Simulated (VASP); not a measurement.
A run of VASP 6.6.1 is set up as follows.

The input INCAR:

```
ALGO     = Normal         # electronic algorithm
EDIFF    = 1E-7           # SCF threshold, eV
ENCUT    = 520            # plane-wave cutoff, eV
GGA      = PE             # functional
ISIF     = 2              # what is computed and relaxed
ISMEAR   = 0              # smearing method
LASPH    = T              # aspherical terms in the spheres
LCHARG   = F              # write CHGCAR
LREAL    = F              # projectors in reciprocal space
LWAVE    = F              # write WAVECAR
NBANDS   = 26             # bands
NELM     = 100            # most SCF steps
PREC     = Accurate       # precision mode
SIGMA    = 0.1            # smearing width, eV
```

File KPOINTS:

```
k-points
0
Gamma
  6 6 4
```

The input POSCAR:

```
NbP
1.0
    3.6300316500      0.0000000000      0.0000000000
   -1.8150158200      3.1436996200      0.0000000000
    0.0000000000      0.0000000000      5.9311651500
Nb P
2 2
Direct
    0.0000000000      0.0000000000      0.0000000000
    0.0000000000      0.0000000000      0.5000000000
    0.3333333300      0.6666666700      0.2500000000
    0.6666666700      0.3333333300      0.7500000000
```

Potentials or basis: VASP PAW PBE potentials, release 64 (Nb_sv, P).

The run is started by

```bash
$ cat potpaw_PBE.64/Nb_sv/POTCAR potpaw_PBE.64/P/POTCAR > POTCAR
$ mpirun -np 1 vasp_std > vasp.out
```

(1) What does it give for the pressure?

(2) Estimate the band gap on the k mesh.

Results:

(1) -2.0 GPa.

(2) zero (bands 18 and 19 overlap by 0.96 eV).

Caveat: the stress differs along the axes, from -7 to 9 GPa.

Run time: the PBE single point behind this (4 atoms in its input) took 18 s (wall time) on one MPI rank of Intel Xeon 6975P-C (Granite Rapids). The host was shared, so the time is rough.
